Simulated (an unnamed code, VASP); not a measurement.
## One calculation of MnS, two programs

```
Mn S
1.0
     0.00000    2.65558    2.65558
     2.65558    0.00000    2.65558
     2.65558    2.65558    0.00000
Mn S
1 1
Cartesian
  0.0000 0.0000 0.0000
  2.6556 2.6556 2.6556
```

Alike in both runs: task single point; functional LDA; k mesh 9 × 9 × 9; occupations fermi-dirac, width 0.05 eV; collinear spin.

|  | VASP | unnamed code |
| --- | --- | --- |
| version | VASP 6.6.1 | unnamed code |
| potentials or method | VASP PAW LDA potentials, release 64 (Mn_pv, S) | unnamed-code PAW |
| plane-wave cutoff (eV) | 520 | 420 |
| valence electrons in the cell | 19 | 21 |

|  | VASP | unnamed code | unnamed code less VASP |
| --- | --- | --- | --- |
| gap on the k mesh at the Fermi level (eV) | none | none | - |
| pressure (GPa) | -13.7 | -13.1 | +0.54 |
| net moment per atom (μB) | 2.34 | 2.36 | +0.023 |
| size of the moment on the site where the two differ most (μB) | 0.11 | 0.15 | +0.046 |

LDA's correlation is that of Perdew and Zunger in VASP and of Perdew and Wang (1992) in the unnamed code. Site moments also hang on the region over which each program counts them. A gap of «none» marks a metal or a gap that the smearing closes. VASP's potentials hold 19 valence electrons a cell and the unnamed code's 21, so a difference there can come from the potentials and not from the codes.

Run times:

- unnamed code: 2.3 s of wall time on 2 threads of an Arm Neoverse V1, started by `dft run input.yaml --threads 2 --pin off --max-ram 5632MiB --backend cpu --events-out ev --progress --plain --runs-dir out`.

Each run was timed once on a shared host, so it is rough. A time includes anything else that the run computed. The unnamed code was a development build.
